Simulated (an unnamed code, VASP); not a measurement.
# One calculation of Tl, two programs

```
Tl
1.0
    -1.89623    1.89623    1.89623
     1.89623   -1.89623    1.89623
     1.89623    1.89623   -1.89623
Tl
1
Direct
  0.00000 0.00000 0.00000
```

Alike in both runs: task single point; functional LDA; k mesh 12 × 12 × 12; occupations fermi-dirac, width 0.1 eV; non-collinear spin, spin-orbit coupling.

```csv
,VASP,unnamed code
version,VASP 6.6.1,unnamed code
potentials or method,"VASP PAW LDA potentials, release 64 (Tl_d), cutoff 520 eV","plane waves (420 eV) with PAW, fully relativistic with spin-orbit coupling"
valence electrons in the cell,13,13
```

|  | VASP | unnamed code | unnamed code less VASP |
| --- | --- | --- | --- |
| net moment per atom (μB) | 0.00 | 0.00 | 0.000 |

LDA's correlation is that of Perdew and Zunger in VASP and of Perdew and Wang (1992) in the unnamed code.

Time and hardware:

|  | VASP | unnamed code |
| --- | --- | --- |
| wall time | not given | 2.1 s |
| run on | 1 core | 2 threads |
| processor | Intel Xeon 6975P-C (Granite Rapids) | Intel Xeon 6975P-C (Granite Rapids) |
| launch command | `mpirun -np 1 vasp_ncl > vasp.out` | not recorded |

Each run was timed once on a host shared with other jobs, which can slow it. A run may also have computed things that aren't shown. The unnamed code was a development build.
